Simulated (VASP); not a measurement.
Wanted: the native input for a VASP 6.6.1 run.

| Quantity | Value |
| --- | --- |
| Task | relaxation of cell and atoms |
| Functional | PBE |
| Potentials or basis | VASP PAW PBE potentials, release 64 (N, B, As) |
| Cutoff | 600 eV |
| k mesh | 6 × 6 × 6 |
| Occupations | fermi-dirac, width 0.02 eV |
| Spin | no spin polarisation |
| Dipole correction | no |
| Further INCAR settings | ALGO = Normal; EDIFF = 1e-06; IBRION = 2; EDIFFG = -0.005; NSW = 80; ISIF = 3 |

The structure of B4As3N lies in POSCAR:

```
B4As3N
1.0
    4.3371706922      0.0000000000      0.0000000000
    0.0000000000      4.3371706922      0.0000000000
    0.0000000000      0.0000000000      4.3371706922
N B As
1 4 3
Direct
    0.0000000000      0.0000000000      0.0000000000
    0.7500000000      0.7500000000      0.7500000000
    0.2500000000      0.2500000000      0.7500000000
    0.2500000000      0.7500000000      0.2500000000
    0.7500000000      0.2500000000      0.2500000000
    0.5000000000      0.5000000000      0.0000000000
    0.5000000000      0.0000000000      0.5000000000
    0.0000000000      0.5000000000      0.5000000000
```

The input as run:

INCAR

```
SYSTEM = B4As3N
  PREC = Accurate
  ENCUT = 600
  EDIFF = 1E-6
  ISMEAR = -1
  SIGMA = 0.02
  LREAL = .False.
  LASPH = .True.
  NELM = 80
  ALGO = Normal
  ISIF = 3
  LWAVE = .False.
  LCHARG = .False.
  GGA = PE
  IBRION = 2
  NSW = 80
  EDIFFG = -0.005
```

KPOINTS

```
Automatic mesh
0
Gamma
  6 6 6
  0 0 0
```

Potentials or basis: VASP PAW PBE potentials, release 64 (N, B, As).

Run with:

```console
$ cat potpaw_PBE.64/N/POTCAR potpaw_PBE.64/B/POTCAR potpaw_PBE.64/As/POTCAR > POTCAR
$ mpirun -np 1 vasp_std > vasp.out
```

It gave:

| Item | Value |
| --- | --- |
| Relaxed volume | 11.69 Å³/atom |
| Relaxed cell | a = 4.540 Å, b = 4.540 Å, c = 4.540 Å, α = 90.00°, β = 90.00°, γ = 90.00° |
| Space group after relaxing (to 0.1 Å) | P-43m (No. 215) |
| Energy gained by relaxing | 447.3 meV/atom |
| Ionic steps | 10 |
| Pressure after relaxing | 0.0 GPa |
| Band gap on the k mesh | 0.14 eV (least direct gap 0.65 eV) |

Caveat: semilocal functionals underestimate gaps, and a narrow one can read as zero.

Run time: 5 min on 1 thread of Intel(R) Xeon(R) Platinum 8375C CPU @ 2.90GHz (Ice Lake) (shared host), peak memory 0.23 GiB.
